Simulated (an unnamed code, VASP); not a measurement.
# Two plane-wave programs on GdMn

```
Gd Mn
1.0
     3.53846    0.00000    0.00000
     0.00000    3.53846    0.00000
     0.00000    0.00000    3.53846
Gd Mn
1 1
Cartesian
  0.0000 0.0000 0.0000
  1.7692 1.7692 1.7692
```

Alike in both runs: task single point; functional PBE; k mesh 8 × 8 × 8; occupations gaussian, width 0.05 eV; collinear spin; Hubbard terms Gd f U = 6.0 eV.

```csv
,VASP,unnamed code
version,VASP 6.6.1,unnamed code
potentials or method,"VASP PAW PBE potentials, release 64 (Gd, Mn_pv)","scalar-relativistic, plane waves, PAW"
plane-wave cutoff (eV),520,420
valence electrons in the cell,31,33
```

VASP gave:

```
gap on the k mesh at the Fermi level (eV)                     : none
pressure (GPa)                                                : 0.8
net moment per atom (μB)                                      : 2.14
size of the moment on the site where the two differ most (μB) : 7.13
```

**Question.** What did the unnamed code give for the same quantities?

**Answer.** gap on the k mesh at the Fermi level (eV): none; pressure (GPa): 0.6; net moment per atom (μB): 2.14; size of the moment on the site where the two differ most (μB): 7.36.

Site moments also hang on the region over which each program counts them. The programs project onto different local orbitals, so the same U acts differently, and such runs can settle in different states. A gap of «none» marks a metal or a gap that the smearing closes. VASP's potentials hold 31 valence electrons a cell and the unnamed code's 33, so a difference there can come from the potentials and not from the codes. The unnamed code's warnings: filled band counts differ across k points.

Spin-orbit coupling is off throughout.

Time and hardware:

- unnamed code: 4 s of wall time on 2 threads of an Arm Neoverse V2, started by `dft run input.yaml --threads 2 --pin off --max-ram 2662MiB --backend cpu --events-out ev --progress --plain --runs-dir out`.

Each time is that of a single run on a shared host, so it is rough. A time includes anything else that the run computed. The unnamed code was a development build. These times show the scale of the cost.
